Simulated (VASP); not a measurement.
Input of a VASP 6.6.1 run:

File INCAR:

```
ALGO     = Normal         # electronic algorithm
EDIFF    = 1E-6           # SCF threshold, eV
ENCUT    = 520            # plane-wave cutoff, eV
GGA      = PE             # functional
ISIF     = 2              # what is computed and relaxed
ISMEAR   = 0              # smearing method
LASPH    = True           # aspherical terms in the spheres
LCHARG   = False          # write CHGCAR
LREAL    = False          # projectors in reciprocal space
LWAVE    = False          # write WAVECAR
NBANDS   = 10             # bands
NELM     = 60             # most SCF steps
PREC     = Accurate       # precision mode
SIGMA    = 0.05           # smearing width, eV
```

KPOINTS

```
k-points
0
Gamma
  20 20 20
```

POSCAR

```
Co
1.0
    0.0000000000      1.7600388120      1.7600388120
    1.7600388120      0.0000000000      1.7600388120
    1.7600388120      1.7600388120      0.0000000000
Co
1
Direct
    0.0000000000      0.0000000000      0.0000000000
```

Potentials or basis: VASP PAW PBE potentials, release 64 (Co).

Run with:

```sh
$ cat potpaw_PBE.64/Co/POTCAR > POTCAR
$ mpirun -np 1 vasp_std > vasp.out
```

**Question.** Predict the pressure.

**Answer.** -13.2 GPa.

**Question.** Predict the band gap on the k mesh.

**Answer.** Zero (an odd number of electrons rules out a gap without spin polarisation).

Caveat: the cell stands under tension; the run has no spin polarisation. Spin polarisation is off, so any magnetic state and its effect on volume and gap are missing.

Timing: the PBE single point behind this took 45 s of wall time on one MPI rank of Intel Xeon 8259CL. The host was shared with other jobs, which can slow a run.
